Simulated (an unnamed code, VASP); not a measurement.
Mg3TeSe2: VASP beside the unnamed code

Contents of INCAR:

```
SYSTEM = Mg3TeSe2
PREC = Accurate
ENCUT = 600
EDIFF = 1E-6
ISMEAR = 0
SIGMA = 0.1
LREAL = .False.
LASPH = .True.
NELM = 80
ALGO = Normal
ISIF = 3
LWAVE = .False.
LCHARG = .False.
GGA = PE
IBRION = 2
NSW = 90
EDIFFG = -0.04
```

Contents of KPOINTS:

```
regular mesh
0
Gamma
  4 4 2
  0 0 0
```

Contents of POSCAR:

```
Mg3TeSe2
1.0
    3.9834793400      0.0000000000      0.0000000000
    0.0000000000      3.9834793400      0.0000000000
    0.0000000000      0.0000000000      8.7756866400
Mg Te Se
3 1 2
Direct
    0.5000000000      0.5000000000      0.0000000000
    0.0000000000      0.5000000000      0.3786259900
    0.5000000000      0.0000000000      0.6213740100
    0.0000000000      0.0000000000      0.0000000000
    0.0000000000      0.5000000000      0.7376120100
    0.5000000000      0.0000000000      0.2623879900
```

Input for the unnamed code:

```yaml
crystal:
  lattice:
    - [3.98347934, 0.0, 0.0]
    - [0.0, 3.98347934, 0.0]
    - [0.0, 0.0, 8.77568664]
  atoms:
    - { symbol: Mg, position: [0.5, 0.5, 0.0] }
    - { symbol: Mg, position: [0.0, 0.5, 0.37862599] }
    - { symbol: Mg, position: [0.5, 0.0, 0.62137401] }
    - { symbol: Te, position: [0.0, 0.0, 0.0] }
    - { symbol: Se, position: [0.0, 0.5, 0.73761201] }
    - { symbol: Se, position: [0.5, 0.0, 0.26238799] }
basis:
  ecutwfc: 420
kpoints:
  mp_grid: { grid: [4, 4, 2] }
hamiltonian:
  xc: pbe
scf:
  occupations: { method: gaussian, width: 0.1 }
  lower_state_search: "off"
output:
  forces: true
  stress: true
  eigenvalues: true
relax:
  adjacent_minimum: "off"
  f_tol: 0.04
  max_steps: 70
  cell: { stress_tol: 0.4 }
```

Change from the starting cell: species swapped into the Zr2CuSb3 type (P-4m2, No. 115).

Alike in both runs: task relaxation of cell and atoms; functional PBE; k mesh 4 × 4 × 2; occupations gaussian, width 0.1 eV; no spin polarisation.

```csv
,VASP,unnamed code
version,VASP 6.6.1,unnamed code
potentials or method,"VASP PAW PBE potentials, release 64 (Mg, Te, Se), cutoff 600 eV","scalar-relativistic, plane waves, PAW"
valence electrons in the cell,24,78
```

```csv
,VASP,unnamed code,unnamed code less VASP
"gap on the k mesh at the Fermi level, each at its own relaxed structure (eV)",0.24,0.27,+0.030
relaxed volume (Å³/atom),29.08,29.40,+0.322
relaxed length of the cell vector where the two differ most in proportion (Å),11.488,11.598,+0.1097
```

VASP's potentials hold 24 valence electrons a cell and the unnamed code's 78, so a difference there can come from the potentials and not from the codes.

Spin-orbit coupling is off throughout. Noted on VASP's run: the volume moved by over 15 %.

Cost of the runs:

|  | VASP | unnamed code |
| --- | --- | --- |
| wall time | not given | 114 s |
| run on | 1 core | 1 thread |
| processor | Intel Xeon Platinum 8375C (Ice Lake) | Arm Neoverse V2 |
| launch command | `mpirun -np 1 vasp_std > vasp.out` | `dft run input.yaml --threads 1 --pin off --max-ram 2560MiB --backend cpu --events-out ev --progress --plain --runs-dir out` |

Each run was timed once on a shared host, so it is rough. The unnamed code's time covers its whole relaxation, of 14 steps. The unnamed code was a development build. These times show the scale of the cost.
